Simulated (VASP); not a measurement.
The system is CO2.

```xyz
6
Lattice="-1.9747 1.9747 3.0141 1.9747 -1.9747 3.0141 1.9747 1.9747 -3.0141" Properties=species:S:1:pos:R:3 pbc="T T T"
O     1.3223    0.9874    3.7676
O     0.6525    0.9874    0.7535
O     2.9621    0.6525   -0.7535
O    -0.9874    1.3223    2.2605
C     0.0000    0.0000    0.0000
C     0.0000    1.9747    1.5070
```

Program: VASP 6.6.1. Alike in all runs: task single point; no spin polarisation; cell as given.

**Question.** Order these runs on this cell by their pressure, lowest first.
A. level PBE; potentials or basis VASP PAW PBE potentials, release 64 (O, C); k mesh 9 × 9 × 9; cutoff (eV) 600; smearing gaussian 0.012 eV
B. level PBEsol; potentials or basis VASP PAW PBE potentials, release 64 (O, C); k mesh 10 × 10 × 10; cutoff (eV) 600; smearing fermi-dirac 0.02 eV
C. level BLYP; potentials or basis VASP PAW PBE potentials, release 64 (O_h, C_h); k mesh 9 × 9 × 9; cutoff (eV) 1340; smearing fermi-dirac 0.05 eV

**Answer.** B (-5.4 GPa), A (0.4 GPa), C (4.9 GPa).

Caveats: the PAW data sets were made with another functional, which shifts forces and pressure a little (at least some runs); the cell stands under tension (at least some runs); the cell stands under pressure (at least some runs).

Wall-clock times with 6 atoms in the input: PBE single point, 2.3 min on one MPI rank of AMD EPYC 7R13 (Zen 3); PBEsol single point, 4.9 min on one MPI rank of AMD EPYC (Zen 3); BLYP single point, 7.5 min on one MPI rank of Intel Xeon Platinum 8375C (Ice Lake). The times give a sense of scale, and aren't a controlled comparison. The hosts were shared with other jobs.
